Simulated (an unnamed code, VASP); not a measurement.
**Two plane-wave programs on MgSe**

File INCAR:

```
SYSTEM = MgSe
  ALGO = Normal
  EDIFF = 1E-6
  ENCUT = 600
  GGA = PE
  GGA_COMPAT = .FALSE.
  ISIF = 2
  ISMEAR = 0
  LASPH = .TRUE.
  LCHARG = .FALSE.
  LREAL = .FALSE.
  LWAVE = .FALSE.
  NBANDS = 11
  NELM = 120
  PREC = Accurate
  SIGMA = 0.1
```

The input KPOINTS:

```
k-points
0
G
  4 2 3
  0 0 0
```

The input POSCAR:

```
MgSe
1.0
    0.0000000000      2.9689276942      2.9689276942
    2.9689276942      0.0000000000      2.9689276942
    2.9689276942      2.9689276942      0.0000000000
Mg Se
1 1
Direct
   -0.0184153610     -0.0445368598      0.0761441489
    0.1284130630      0.3789312631      0.2719163212
```

Input for the unnamed code:

```yaml
crystal:
  lattice:
    - [0.0, 2.9689276942, 2.9689276942]
    - [2.9689276942, 0.0, 2.9689276942]
    - [2.9689276942, 2.9689276942, 0.0]
  atoms:
    - { symbol: Mg, position: [-0.018415361, -0.0445368598, 0.0761441489] }
    - { symbol: Se, position: [0.128413063, 0.3789312631, 0.2719163212] }
basis:
  ecutwfc: 420
kpoints:
  mp_grid: { grid: [4, 2, 3] }
hamiltonian:
  xc: pbe
scf:
  occupations: { method: gaussian, width: 0.1 }
  eigensolver: { kind: davidson, full_accuracy: true }
  max_iter: 97
output:
  forces: true
  stress: true
  eigenvalues: true
```

Alike in both runs: task single point; functional PBE; k mesh 4 × 2 × 3; occupations gaussian, width 0.1 eV; no spin polarisation.

```csv
,VASP,unnamed code
version,VASP 6.6.1,unnamed code
potentials or method,"VASP PAW PBE potentials, release 64 (Mg, Se), cutoff 600 eV","scalar-relativistic, plane waves, PAW"
valence electrons in the cell,8,26
```

|  | VASP | unnamed code | unnamed code less VASP |
| --- | --- | --- | --- |
| gap on the k mesh at the Fermi level (eV) | 2.16 | 2.15 | -0.004 |
| least direct gap on the mesh (eV) | 2.16 | 2.15 | -0.004 |
| pressure (GPa) | 14.6 | 14.4 | -0.21 |
| traceless stress, the component that is largest in VASP (GPa) | 19.63 | 19.39 | -0.241 |
| rms of the force components (eV/Å) | 5.298 | 5.236 | -0.0621 |

Atom by atom the forces differ by 0.062 eV/Å (rms over components). With one functional, cell and mesh, what is left measures potentials, basis and numerics. VASP's potentials hold 8 valence electrons a cell and the unnamed code's 26, so a difference there can come from the potentials and not from the codes.

The k mesh is coarse, so the values compare programs but aren't converged.

Time and hardware:

- unnamed code: 5.6 s of wall time on 1 thread (processor not recorded), started by `dft run input.yaml --threads 1 --pin off --max-ram 1331MiB --backend cpu --events-out ev --progress --plain --runs-dir out`.

Each run was timed once on a host shared with other jobs, which can slow it. A run may also have computed things that aren't shown. The unnamed code was a development build.
